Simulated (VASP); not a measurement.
# Cu (Cmcm) in VASP: further runs

Cu is run at these levels: PBEsol; tasks: single point.

Everything below comes from runs of VASP 6.6.1. Logs are shortened: lines on timing, memory, paths and dates and some standing lists are left out, and cuts for length are marked.

### Step 1. The cell of the first run

It takes space group Cmcm (No. 63, orthorhombic). Conventional cell: a = 2.390 Å, b = 7.792 Å, c = 2.549 Å, α = 90.00°, β = 90.00°, γ = 90.00°. Cu (site symmetry m2m) has 10 Cu at 2.39 to 2.55 Å within 3.2 Å.

### Step 2. Single point, PBEsol

The input, INCAR:

```
SYSTEM = Cu
  ALGO = Fast
  EDIFF = 1E-6
  ENCUT = 520
  GGA = PS
  ISIF = 2
  ISMEAR = 0
  LASPH = .True.
  LCHARG = .False.
  LREAL = .False.
  LWAVE = .False.
  NBANDS = 18
  NELM = 100
  PREC = Accurate
  SIGMA = 0.15
```

The input, KPOINTS:

```
k-points
0
Gamma
  28 28 26
  0 0 0
```

The input, POSCAR:

```
Cu
1.0
    1.1952006100     -3.8959660989      0.0000000000
    1.1952006100      3.8959660989      0.0000000000
    0.0000000000      0.0000000000      2.5492912213
Cu
2
Direct
    0.1338530444      0.8661469556      0.2500000000
    0.8661469556      0.1338530444      0.7500000000
```

Potentials or basis: VASP PAW PBE potentials, release 64 (Cu).

Command:

```console
$ cat potpaw_PBE.64/Cu/POTCAR > POTCAR
$ mpirun -np 1 vasp_std > vasp.out
```

OUTCAR:

```text
SYSTEM = Cu
   EDIFF = 1E-6
   ENCUT = 520
   GGA = PS
   ISIF = 2
   ISMEAR = 0
   LASPH = .True.
   LREAL = .False.
   NELM = 100
   PREC = Accurate

 ion  position               nearest neighbor table
   1  0.134  0.866  0.250-   2 2.44   2 2.44   2 2.52   2 2.52   2 2.52   2 2.52
   2  0.866  0.134  0.750-   1 2.44   1 2.44   1 2.52   1 2.52   1 2.52   1 2.52

  LATTYP: Found a base centered orthorhombic cell.
 ALAT       =     2.3904012200
 B/A-ratio  =     3.2596754606
 C/A-ratio  =     1.0664700135

  Lattice vectors:

 A1 = (   1.1952006100,  -3.8959660989,   0.0000000000)
 A2 = (   1.1952006100,   3.8959660989,   0.0000000000)
 A3 = (   0.0000000000,   0.0000000000,   2.5492912213)

Analysis of symmetry for initial positions (statically):
=====================================================================
 Subroutine PRICEL returns:
 Original cell was already a primitive cell.

 Routine SETGRP: Setting up the symmetry group for a
 base centered orthorhombic supercell.

 Subroutine GETGRP returns: Found  8 space group operations
 (whereof  4 operations were pure point group operations)
 out of a pool of  8 trial point group operations.

The static configuration has the point symmetry C_2h.
 The point group associated with its full space group is D_2h.

Analysis of symmetry for dynamics (positions and initial velocities):
=====================================================================
 Subroutine PRICEL returns:
 Original cell was already a primitive cell.

 Routine SETGRP: Setting up the symmetry group for a
 base centered orthorhombic supercell.

 Subroutine GETGRP returns: Found  8 space group operations
 (whereof  4 operations were pure point group operations)
 out of a pool of  8 trial point group operations.

The dynamic configuration has the point symmetry C_2h.
 The point group associated with its full space group is D_2h.

 Subroutine INISYM returns: Found  8 space group operations
 (whereof  4 operations are pure point group operations),
 and found     1 'primitive' translations

----------------------------------------------------------------------------------------

                                     Primitive cell

  volume of cell :      23.7414

  direct lattice vectors                    reciprocal lattice vectors
[... 78 lines left out ...]
   PREC   = accura    normal or accurate (medium, high low for compatibility)
   ISTART =      0    job   : 0-new  1-cont  2-samecut
   ICHARG =      2    charge: 1-file 2-atom 10-const
   ISPIN  =      1    spin polarized calculation?
   LNONCOLLINEAR =      F non collinear calculations
   LSORBIT =      F    spin-orbit coupling
   LASPH  =      T    aspherical Exc in radial PAW
   ENCUT  =  520.0 eV  38.22 Ry    6.18 a.u.   7.58  7.58  4.74*2*pi/ulx,y,z
   NELM   =    100;   NELMIN=  2; NELMDL= -5     # of ELM steps
   EDIFF  = 0.1E-05   stopping-criterion for ELM
   LREAL  =      F    real-space projection
   EDIFFG = 0.1E-04   stopping-criterion for IOM
   NSW    =      0    number of steps for IOM
   IBRION =     -1    ionic relax: 0-MD 1-quasi-New 2-CG
   NFREE  =      0    steps in history (QN), initial steepest desc. (CG)
   ISIF   =      2    stress and relaxation
   ISYM   =      2    0-nonsym 1-usesym 2-fastsym
   POTIM  = 0.5000    time-step for ionic-motion
   TEBEG  =    0.0;   TEEND  =   0.0 temperature during run
   PSTRESS=    0.0 pullay stress
   NELECT =      22.0000    total number of electrons
   NUPDOWN=      -1.0000    fix difference up-down
   EMIN   =  10.00;   EMAX   =-10.00  energy-range for DOS
   EFERMI =   0.00;   METHOD = LEGACY
   ISMEAR =     0;   SIGMA  =   0.15  broadening in eV -4-tet -1-fermi 0-gaus
   EFERMI_NEDOS =   21; number of points for ismear=-14 and -15
   IALGO  =     68    algorithm
   IMIX   =      4    mixing-type and parameters
     AMIX     =   0.40;   BMIX     =  1.00
     AMIX_MAG =   1.60;   BMIX_MAG =  1.00
  volume/ion in A,a.u.               =      11.87        80.11
  Fermi-wavevector in a.u.,A,eV,Ry     =   1.596053  3.016102 34.659270  2.547384
  Thomas-Fermi vector in A             =   2.693875
   LORBIT       =      0    0 simple, 1 ext, 2 COOP (PROOUT), +10 PAW based schemes
   GGA     = PS    functional components
   LHFCALC =     F    Hartree Fock is set to
   AEXX    =    0.0000 exact exchange contribution
   IVDW    =     0    specifies the selected vdW correction
   LEPSILON=     F    determine dielectric tensor
   LRPA    =     F    only Hartree local field effects (RPA)
 non-spin polarized calculation
 RMM-DIIS sequential band-by-band and
 Gauss-broadening in eV      SIGMA  =   0.15
  energy-cutoff  :      520.00
  volume of cell :       23.74
 maximum number of plane-waves:       662
   NGX = 15   NGY = 15   NGZ =  9

 number of electron      21.9999974 magnetization

 Free energy of the ion-electron system (eV)
  ---------------------------------------------------
  ext. energy  EPLUGINS =         0.00000000
  ---------------------------------------------------
  free energy    TOTEN  =        -8.28518020 eV

  energy without entropy =       -8.27887552  energy(sigma->0) =       -8.28202786

 E-fermi :   7.3027     XC(G=0): -12.8440

 val. band max:        7.3021677842   @ k =   0.4286  -0.0000   0.2692
 cond. band min:       7.3036001155   @ k =   0.3214   0.2500   0.1154
 fundamental gap:      0.0014323313
 Fermi energy:         7.3026512365

 k-point     1 :       0.0000    0.0000    0.0000
  band No.  band energies     occupation
      1      -2.0145      2.00000
      2       2.3601      2.00000
      3       3.0451      2.00000
      4       3.5508      2.00000
      5       4.0971      2.00000
      6       4.7478      2.00000
[... 481 lines left out ...]
      5       4.3278      2.00000
      6       4.5548      2.00000
[... 10 lines left out ...]
     17      27.5569      0.00000
     18      28.9770      0.00000

 [... further k-points ...]
[... 5 lines left out ...]
  --------------------------------------------------------------------------------------
  -------------------------------------------------------------------------------------
  Total        0.9122322      0.2784829     -0.6212572      0.0000000      0.0000000      0.0000000
  in kB       61.5616947     18.7933270    -41.9253392      0.0000000      0.0000000      0.0000000
  external PRESSURE =      12.8098942 kB  Pullay stress =       0.0000000 kB

 VOLUME and BASIS-vectors are now :
 -----------------------------------------------------------------------------
  energy-cutoff  :      520.00
  volume of cell :       23.74
      direct lattice vectors                 reciprocal lattice vectors
     1.195200610 -3.895966099  0.000000000     0.418339813 -0.128337872  0.000000000
     1.195200610  3.895966099  0.000000000     0.418339813  0.128337872  0.000000000
     0.000000000  0.000000000  2.549291221     0.000000000  0.000000000  0.392265894

 POSITION                                       TOTAL-FORCE (eV/Angst)
 -----------------------------------------------------------------------------------
      1.19520      2.85299      0.63732         0.000000      0.021138     -0.000000
      1.19520     -2.85299      1.91197         0.000000     -0.021138      0.000000
 -----------------------------------------------------------------------------------
    total drift:                                0.000000      0.000000      0.000000

  FREE ENERGIE OF THE ION-ELECTRON SYSTEM (eV)
  ---------------------------------------------------
  free  energy   TOTEN  =        -8.2851802044 eV

  energy  without entropy=       -8.2788755238  energy(sigma->0) =       -8.28202786
```

OSZICAR:

```text
N       E                     dE             d eps       ncg     rms          rms(c)
DAV:   1     0.121024447482E+03    0.12102E+03   -0.10490E+04114556   0.217E+03
DAV:   2    -0.422945814618E+01   -0.12525E+03   -0.11876E+03106622   0.287E+02
DAV:   3    -0.102946345873E+02   -0.60652E+01   -0.58351E+01120000   0.859E+01
DAV:   4    -0.103592322656E+02   -0.64598E-01   -0.64552E-01124912   0.949E+00
DAV:   5    -0.103601094262E+02   -0.87716E-03   -0.87713E-03130904   0.961E-01    0.117E+01
RMM:   6    -0.908702749983E+01    0.12731E+01   -0.12102E+01123780   0.616E+01    0.663E+00
RMM:   7    -0.830544107641E+01    0.78159E+00   -0.21522E+00122620   0.272E+01    0.138E+00
RMM:   8    -0.828640700800E+01    0.19034E-01   -0.63520E-02129519   0.252E+00    0.235E-01
RMM:   9    -0.828511371065E+01    0.12933E-02   -0.11529E-02131209   0.182E+00    0.411E-02
RMM:  10    -0.828520115450E+01   -0.87444E-04   -0.22374E-03131537   0.663E-01    0.886E-02
RMM:  11    -0.828515937575E+01    0.41779E-04   -0.86764E-04135223   0.323E-01    0.304E-02
RMM:  12    -0.828517187972E+01   -0.12504E-04   -0.27643E-04138823   0.247E-01    0.463E-03
RMM:  13    -0.828518213227E+01   -0.10253E-04   -0.10653E-04142039   0.965E-02    0.166E-02
RMM:  14    -0.828517975011E+01    0.23822E-05   -0.21401E-05121654   0.622E-02    0.538E-03
RMM:  15    -0.828518020442E+01   -0.45431E-06   -0.99664E-06 90653   0.260E-02
   1 F= -.82851802E+01 E0= -.82820279E+01  d E =-.630468E-02
```

Run time: 16 min. Hardware: 1 thread of AMD EPYC 9R45 (Zen 5), shared host; peak memory 1 GiB.

What came out:

```
Free energy            : -8.2852 eV
Pressure               : 1.3 GPa
Largest force          : 0.021 eV/Å
Band gap on the k mesh : zero (bands 11 and 12 overlap by 5.58 eV)
```

Forces on the atoms (eV/Å):
```
Cu   0.000  0.021  0.000
Cu   0.000 -0.021  0.000
```

Caveat: the stress differs along the axes, from -4 to 6 GPa; the PAW data sets were made with another functional, which shifts forces and pressure a little.

### Step 3. Single point, PBEsol

The input, INCAR:

```
ALGO     = Fast           # electronic algorithm
EDIFF    = 1E-6           # SCF threshold, eV
ENCUT    = 520            # plane-wave cutoff, eV
GGA      = PS             # functional
ISIF     = 2              # what is computed and relaxed
ISMEAR   = 0              # smearing method
LASPH    = True           # aspherical terms in the spheres
LCHARG   = False          # write CHGCAR
LREAL    = False          # projectors in reciprocal space
LWAVE    = False          # write WAVECAR
NBANDS   = 18             # bands
NELM     = 60             # most SCF steps
PREC     = Accurate       # precision mode
SIGMA    = 0.15           # smearing width, eV
```

The input, KPOINTS:

```
k-points
0
Gamma
  28 28 26
```

The input, POSCAR:

```
Cu
1.0
    1.2490350629     -4.0714489437      0.0000000000
    1.2490350629      4.0714489437      0.0000000000
    0.0000000000      0.0000000000      2.3342738382
Cu
2
Direct
    0.1338530444      0.8661469556      0.2500000000
    0.8661469556      0.1338530444      0.7500000000
```

Potentials or basis: VASP PAW PBE potentials, release 64 (Cu).

Command:

```console
$ cat potpaw_PBE.64/Cu/POTCAR > POTCAR
$ mpirun -np 1 vasp_std > vasp.out
```

OUTCAR:

```text
EDIFF = 1E-6
   ENCUT = 520
   GGA = PS
   ISIF = 2
   ISMEAR = 0
   LASPH = True
   LREAL = False
   NELM = 60
   PREC = Accurate

 ion  position               nearest neighbor table
   1  0.134  0.866  0.250-   2 2.47   2 2.47   2 2.55   2 2.55   2 2.55   2 2.55
   2  0.866  0.134  0.750-   1 2.47   1 2.47   1 2.55   1 2.55   1 2.55   1 2.55

  LATTYP: Found a base centered orthorhombic cell.
 ALAT       =     2.4980701258
 B/A-ratio  =     3.2596754604
 C/A-ratio  =     0.9344308689

  Lattice vectors:

[... 194 lines left out ...]
      5       4.2469      2.00000
      6       4.6189      2.00000
[... 481 lines left out ...]
      5       3.9427      2.00000
      6       4.7851      2.00000
[... 10 lines left out ...]
     17      29.2504      0.00000
     18      31.3235      0.00000

 [... further k-points ...]
[... 5 lines left out ...]
  --------------------------------------------------------------------------------------
  -------------------------------------------------------------------------------------
  Total       -1.0054141     -0.2117600      2.4946783      0.0000000      0.0000000      0.0000000
  in kB      -67.8500453    -14.2905572    168.3525576      0.0000000      0.0000000      0.0000000
  external PRESSURE =      28.7373184 kB  Pullay stress =       0.0000000 kB

 VOLUME and BASIS-vectors are now :
 -----------------------------------------------------------------------------
  energy-cutoff  :      520.00
  volume of cell :       23.74
      direct lattice vectors                 reciprocal lattice vectors
     1.249035063 -4.071448944  0.000000000     0.400309018 -0.122806403  0.000000000
     1.249035063  4.071448944  0.000000000     0.400309018  0.122806403  0.000000000
     0.000000000  0.000000000  2.334273838     0.000000000  0.000000000  0.428398752

 POSITION                                       TOTAL-FORCE (eV/Angst)
 -----------------------------------------------------------------------------------
      1.24904      2.98150      0.58357         0.000000     -0.027993     -0.000000
      1.24904     -2.98150      1.75071         0.000000      0.027993      0.000000
 -----------------------------------------------------------------------------------
    total drift:                                0.000000      0.000000      0.000000

  FREE ENERGIE OF THE ION-ELECTRON SYSTEM (eV)
  ---------------------------------------------------
  free  energy   TOTEN  =        -8.2234740936 eV

  energy  without entropy=       -8.2172614329  energy(sigma->0) =       -8.22036776
```

stdout:

```text
POSCAR found type information on POSCAR Cu
 POSCAR found :  1 types and       2 ions
 scaLAPACK will be used
 -----------------------------------------------------------------------------
|                                                                             |
|                                                                             |
|     You enforced a specific xc type in the INCAR file but a different       |
[... 31 lines left out ...]
WARNING in EDDRMM: call to ZHEGV failed, returncode =   6  3     17
WARNING in EDDRMM: call to ZHEGV failed, returncode =   6  3     17
WARNING in EDDRMM: call to ZHEGV failed, returncode =   6  3     15
WARNING in EDDRMM: call to ZHEGV failed, returncode =   6  3     18
WARNING in EDDRMM: call to ZHEGV failed, returncode =   6  3     15
WARNING in EDDRMM: call to ZHEGV failed, returncode =   6  3     16
WARNING in EDDRMM: call to ZHEGV failed, returncode =   6  3     15
```

It took 74 min on 1 thread of Intel Xeon 8259CL, shared host; peak memory 1 GiB.

What came out:

| Item | Value |
| --- | --- |
| Free energy | -8.2235 eV |
| Pressure | 2.9 GPa |
| Largest force | 0.028 eV/Å |
| Band gap on the k mesh | zero (bands 11 and 12 overlap by 5.79 eV) |

Forces in eV/Å, atoms in the order of the input:
```
Cu   0.000 -0.028  0.000
Cu   0.000  0.028  0.000
```

Levels at points of the mesh, in eV from the Fermi level:
| k point | band 7 | band 8 | band 9 | band 10 | band 11 | band 12 | band 13 | band 14 | band 15 | band 16 |
| --- | --- | --- | --- | --- | --- | --- | --- | --- | --- | --- |
| (0.00, 0.00, 0.00) | -2.46 | -2.11 | -1.75 | -1.64 | -1.43 | -0.52 | 4.27 | 16.91 | 17.78 | 17.82 |
| (0.50, 0.00, 0.00) | -2.50 | -2.40 | -1.97 | -1.61 | -0.71 | 0.88 | 1.93 | 6.23 | 11.83 | 14.73 |
| (0.50, 0.50, 0.00) | -2.61 | -2.11 | -2.10 | -1.83 | -1.57 | -1.56 | 12.59 | 14.20 | 14.30 | 19.53 |
| (0.00, 0.00, 0.50) | -2.92 | -2.92 | -1.82 | -1.82 | 0.54 | 0.54 | 8.53 | 8.53 | 9.67 | 9.67 |
| (0.50, 0.00, 0.50) | -1.85 | -1.85 | -1.19 | -1.19 | 3.97 | 3.97 | 7.79 | 7.79 | 9.93 | 9.93 |
| (0.50, 0.50, 0.50) | -2.04 | -2.04 | -1.45 | -1.45 | -0.53 | -0.53 | 4.48 | 4.48 | 17.58 | 17.58 |

Caveat: the stress differs along the axes, from -7 to 17 GPa; the PAW data sets were made with another functional, which shifts forces and pressure a little.
